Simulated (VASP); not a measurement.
# Li (P4/mmm) in VASP: single point with PBE

Aim: the single point of Li with PBE.

Everything below comes from runs of VASP 6.6.1. Logs are shortened: lines on timing, memory, paths and dates and some standing lists are left out, and cuts for length are marked.

### Step 1. The cell of the first run

The structure is tetragonal, space group P4/mmm (No. 123). The conventional cell has a = 2.625 Å, b = 2.625 Å, c = 3.298 Å, α = 90.00°, β = 90.00°, γ = 90.00°. Li (site symmetry 4/mmm) has 6 Li at 2.62 to 3.30 Å within 3.5 Å.

The cell was generated, and may not be a known phase.

### Step 2. Single point, PBE

INCAR

```
ALGO     = Normal         # electronic algorithm
EDIFF    = 1E-6           # SCF threshold, eV
ENCUT    = 750            # plane-wave cutoff, eV
GGA      = PE             # functional
GGA_COMPAT= F            
ISIF     = 2              # what is computed and relaxed
ISMEAR   = 0              # smearing method
LASPH    = T              # aspherical terms in the spheres
LCHARG   = F              # write CHGCAR
LREAL    = F              # projectors in reciprocal space
LWAVE    = F              # write WAVECAR
NBANDS   = 8              # bands
NELM     = 120            # most SCF steps
PREC     = Accurate       # precision mode
SIGMA    = 0.1            # smearing width, eV
```

KPOINTS

```
k-points
0
Gamma
  6 6 6
```

POSCAR

```
Li
1.0
    2.6246544800      0.0000000000      0.0000000000
    0.0000000000      2.6246544800      0.0000000000
    0.0000000000      0.0000000000      3.2984350600
Li
1
Direct
    0.5000000000      0.5000000000      0.5000000000
```

Potentials or basis: VASP PAW PBE potentials, release 64 (Li_sv).

On the command line:

```sh
cat potpaw_PBE.64/Li_sv/POTCAR > POTCAR
mpirun -np 1 vasp_std > vasp.out
```

OUTCAR:

```text
EDIFF = 1E-6
   ENCUT = 750
   GGA = PE
   ISIF = 2
   ISMEAR = 0
   LASPH = T
   LREAL = F
   NELM = 120
   PREC = Accurate

 ion  position               nearest neighbor table
   1  0.500  0.500  0.500-

  LATTYP: Found a simple tetragonal cell.
 ALAT       =     2.6246544800
 C/A-ratio  =     1.2567121063

  Lattice vectors:

 A1 = (   2.6246544800,   0.0000000000,   0.0000000000)
 A2 = (   0.0000000000,   2.6246544800,   0.0000000000)
 A3 = (   0.0000000000,   0.0000000000,   3.2984350600)

Analysis of symmetry for initial positions (statically):
=====================================================================
 Subroutine PRICEL returns:
 Original cell was already a primitive cell.

 Routine SETGRP: Setting up the symmetry group for a
 simple tetragonal supercell.

 Subroutine GETGRP returns: Found 16 space group operations
 (whereof 16 operations were pure point group operations)
 out of a pool of 16 trial point group operations.

The static configuration has the point symmetry D_4h.

Analysis of symmetry for dynamics (positions and initial velocities):
=====================================================================
 Subroutine PRICEL returns:
 Original cell was already a primitive cell.

 Routine SETGRP: Setting up the symmetry group for a
 simple tetragonal supercell.

 Subroutine GETGRP returns: Found 16 space group operations
 (whereof 16 operations were pure point group operations)
 out of a pool of 16 trial point group operations.

The dynamic configuration has the point symmetry D_4h.

 Subroutine INISYM returns: Found 16 space group operations
 (whereof 16 operations are pure point group operations),
 and found     1 'primitive' translations

----------------------------------------------------------------------------------------

                                     Primitive cell

  volume of cell :      22.7223

  direct lattice vectors                    reciprocal lattice vectors
     2.624654480  0.000000000  0.000000000     0.381002531  0.000000000  0.000000000
     0.000000000  2.624654480  0.000000000     0.000000000  0.381002531  0.000000000
     0.000000000  0.000000000  3.298435060     0.000000000  0.000000000  0.303174076

  length of vectors
     2.624654480  2.624654480  3.298435060     0.381002531  0.381002531  0.303174076

  position of ions in fractional coordinates (direct lattice)
     0.500000000  0.500000000  0.500000000

  ion indices of the primitive-cell ions
   primitive index   ion index
                 1           1

----------------------------------------------------------------------------------------

 KPOINTS: k-points

Automatic generation of k-mesh.
 Grid dimensions read from file:
 generate k-points for:    6    6    6

 Generating k-lattice:

  Cartesian coordinates                     Fractional coordinates (reciprocal lattice)
     0.063500422  0.000000000  0.000000000     0.166666667  0.000000000  0.000000000
     0.000000000  0.063500422  0.000000000     0.000000000  0.166666667  0.000000000
     0.000000000  0.000000000  0.050529013     0.000000000  0.000000000  0.166666667

  Length of vectors
     0.063500422  0.063500422  0.050529013

  Shift w.r.t. Gamma in fractional coordinates (k-lattice)
     0.000000000  0.000000000  0.000000000

 Subroutine IBZKPT returns following result:
 ===========================================

 Found     40 irreducible k-points:

 Following reciprocal coordinates:
            Coordinates               Weight
  0.000000  0.000000  0.000000      1.000000
  0.166667  0.000000  0.000000      4.000000
  0.333333  0.000000  0.000000      4.000000
  0.500000  0.000000  0.000000      2.000000
  0.166667  0.166667  0.000000      4.000000
  0.333333  0.166667  0.000000      8.000000
[... 16 lines left out ...]
  0.333333  0.000000  0.333333      8.000000
  0.500000  0.000000  0.333333      4.000000
 [... further k-points ...]
   k-points           NKPTS =     40   k-points in BZ     NKDIM =     40   number of bands    NBANDS=      8
   number of dos      NEDOS =    301   number of ions     NIONS =      1
   total plane-waves  NPLWV =  17280
   dimension x,y,z NGX =    24 NGY =   24 NGZ =   30
   dimension x,y,z NGXF=    48 NGYF=   48 NGZF=   60
   ions per type =               1
   NGX,Y,Z   is equivalent  to a cutoff of  15.20, 15.20, 15.12 a.u.
   NGXF,Y,Z  is equivalent  to a cutoff of  30.40, 30.40, 30.24 a.u.
 SYSTEM =  unknown system
   PREC   = accura    normal or accurate (medium, high low for compatibility)
   ISTART =      0    job   : 0-new  1-cont  2-samecut
   ICHARG =      2    charge: 1-file 2-atom 10-const
   ISPIN  =      1    spin polarized calculation?
   LNONCOLLINEAR =      F non collinear calculations
   LSORBIT =      F    spin-orbit coupling
   LASPH  =      T    aspherical Exc in radial PAW
   ENCUT  =  750.0 eV  55.12 Ry    7.42 a.u.   5.86  5.86  7.37*2*pi/ulx,y,z
   NELM   =    120;   NELMIN=  2; NELMDL= -5     # of ELM steps
   EDIFF  = 0.1E-05   stopping-criterion for ELM
   LREAL  =      F    real-space projection
   EDIFFG = 0.1E-04   stopping-criterion for IOM
   NSW    =      0    number of steps for IOM
   IBRION =     -1    ionic relax: 0-MD 1-quasi-New 2-CG
   NFREE  =      0    steps in history (QN), initial steepest desc. (CG)
   ISIF   =      2    stress and relaxation
   ISYM   =      2    0-nonsym 1-usesym 2-fastsym
   POTIM  = 0.5000    time-step for ionic-motion
   TEBEG  =    0.0;   TEEND  =   0.0 temperature during run
   PSTRESS=    0.0 pullay stress
   NELECT =       3.0000    total number of electrons
   NUPDOWN=      -1.0000    fix difference up-down
   EMIN   =  10.00;   EMAX   =-10.00  energy-range for DOS
   EFERMI =   0.00;   METHOD = LEGACY
   ISMEAR =     0;   SIGMA  =   0.10  broadening in eV -4-tet -1-fermi 0-gaus
   EFERMI_NEDOS =   21; number of points for ismear=-14 and -15
   IALGO  =     38    algorithm
   IMIX   =      4    mixing-type and parameters
     AMIX     =   0.40;   BMIX     =  1.00
     AMIX_MAG =   1.60;   BMIX_MAG =  1.00
  volume/ion in A,a.u.               =      22.72       153.34
  Fermi-wavevector in a.u.,A,eV,Ry     =   0.833613  1.575300  9.454835  0.694911
  Thomas-Fermi vector in A             =   1.946866
   LORBIT       =      0    0 simple, 1 ext, 2 COOP (PROOUT), +10 PAW based schemes
   GGA     = PE    functional components
   LHFCALC =     F    Hartree Fock is set to
   AEXX    =    0.0000 exact exchange contribution
   IVDW    =     0    specifies the selected vdW correction
   LEPSILON=     F    determine dielectric tensor
   LRPA    =     F    only Hartree local field effects (RPA)
 non-spin polarized calculation
 Gauss-broadening in eV      SIGMA  =   0.10
  energy-cutoff  :      750.00
  volume of cell :       22.72
 maximum number of plane-waves:      1088
 NGX is ok and might be reduce to    24

 number of electron       2.9999999 magnetization

 Free energy of the ion-electron system (eV)
  ---------------------------------------------------
  ext. energy  EPLUGINS =         0.00000000
  ---------------------------------------------------
  free energy    TOTEN  =        -1.63958458 eV

  energy without entropy =       -1.63486408  energy(sigma->0) =       -1.63722433

 E-fermi :   0.4103     XC(G=0):  -6.7583

 val. band max:        0.3310242181   @ k =   0.1667   0.1667   0.5000
 cond. band min:       0.4147897817   @ k =   0.0000   0.0000   0.5000
 fundamental gap:      0.0837655636
 Fermi energy:         0.4103307004

 k-point     1 :       0.0000    0.0000    0.0000
  band No.  band energies     occupation
      1     -46.7897      2.00000
      2      -3.0594      2.00000
      3       7.1340      0.00000
      4      10.3602      0.00000
      5      13.8161      0.00000
      6      13.8161      0.00000
      7      16.3328      0.00000
      8      20.8639      0.00000

 k-point     2 :       0.1667    0.0000    0.0000
  band No.  band energies     occupation
      1     -46.7820      2.00000
      2      -2.6067      2.00000
      3       7.7001      0.00000
      4       8.9012      0.00000
      5      11.8177      0.00000
      6      14.3412      0.00000
      7      19.0735      0.00000
      8      21.6342      0.00000

 k-point     3 :       0.3333    0.0000    0.0000
  band No.  band energies     occupation
      1     -46.7665      2.00000
      2      -1.3144      2.00000
      3       5.1074      0.00000
      4       9.3226      0.00000
      5      12.7999      0.00000
      6      15.7828      0.00000
      7      17.3953      0.00000
      8      17.6672      0.00000

 k-point     4 :       0.5000    0.0000    0.0000
  band No.  band energies     occupation
      1     -46.7587      2.00000
      2      -0.0273      2.00000
      3       2.9062      0.00000
      4      10.9571      0.00000
      5      13.9916      0.00000
      6      14.5847      0.00000
      7      16.1755      0.00000
      8      17.0132      0.00000

 k-point     5 :       0.1667    0.1667    0.0000
  band No.  band energies     occupation
      1     -46.7744      2.00000
      2      -2.1428      2.00000
      3       8.2645      0.00000
      4       9.0115      0.00000
      5       9.7488      0.00000
      6      14.0461      0.00000
      7      21.1748      0.00000
      8      22.3129      0.00000
[... 177 lines left out ...]
 k-point    22 :       0.1667    0.0000    0.3333
  band No.  band energies     occupation
      1     -46.7800      2.00000
      2      -1.3998      2.00000
      3       2.4654      0.00000
      4      11.0411      0.00000
      5      15.2072      0.00000
      6      15.4825      0.00000
      7      18.9574      0.00000
      8      20.5719      0.00000

 k-point    23 :       0.3333    0.0000    0.3333
  band No.  band energies     occupation
      1     -46.7647      2.00000
      2      -0.0532      2.00000
      3       3.4236      0.00000
      4       7.4887      0.00000
      5      10.7754      0.00000
      6      16.5776      0.00000
      7      20.5353      0.00000
      8      22.0264      0.00000

 k-point    24 :       0.5000    0.0000    0.3333
  band No.  band energies     occupation
      1     -46.7570      2.00000
      2       1.2153      0.00000
      3       3.4695      0.00000
      4       7.0284      0.00000
      5       7.8947      0.00000
      6      17.6846      0.00000
      7      22.2302      0.00000
      8      22.4939      0.00000

 [... further k-points ...]

------------------------ aborting loop because EDIFF is reached ----------------------------------------

  FORCE on cell =-STRESS in cart. coord.  units (eV):
  Direction    XX          YY          ZZ          XY          YZ          ZX
  --------------------------------------------------------------------------------------
  -------------------------------------------------------------------------------------
  Total        0.4676851      0.4676851     -1.0724888      0.0000000     -0.0000000      0.0000000
  in kB       32.9770553     32.9770553    -75.6225186      0.0000000     -0.0000000      0.0000000
  external PRESSURE =      -3.2228027 kB  Pullay stress =       0.0000000 kB

 VOLUME and BASIS-vectors are now :
 -----------------------------------------------------------------------------
  energy-cutoff  :      750.00
  volume of cell :       22.72
      direct lattice vectors                 reciprocal lattice vectors
     2.624654480  0.000000000  0.000000000     0.381002531  0.000000000  0.000000000
     0.000000000  2.624654480  0.000000000     0.000000000  0.381002531  0.000000000
     0.000000000  0.000000000  3.298435060     0.000000000  0.000000000  0.303174076

 POSITION                                       TOTAL-FORCE (eV/Angst)
 -----------------------------------------------------------------------------------
      1.31233      1.31233      1.64922         0.000000      0.000000      0.000000
 -----------------------------------------------------------------------------------
    total drift:                                0.000000      0.000000     -0.000000

  FREE ENERGIE OF THE ION-ELECTRON SYSTEM (eV)
  ---------------------------------------------------
  free  energy   TOTEN  =        -1.6395845762 eV

  energy  without entropy=       -1.6348640805  energy(sigma->0) =       -1.63722433
```

Run time: 5.2 s. Hardware: 1 thread of Intel Xeon 8481C, shared host; peak memory 0.14 GiB.

What came out:

| Property | Result |
| --- | --- |
| Free energy | -1.6396 eV |
| Pressure | -0.3 GPa |
| Band gap on the k mesh | zero (an odd number of electrons rules out a gap without spin polarisation) |

Stress tensor (GPa, compression positive):
```
 3.30  0.00  0.00
 0.00  3.30  0.00
 0.00  0.00 -7.56
```

Caveat: the k points lie up to 0.40 Å⁻¹ apart, too coarse for converged energies and pressures of a metal.

The gap in the log of VASP goes by the Fermi energy; the results here count the filled bands.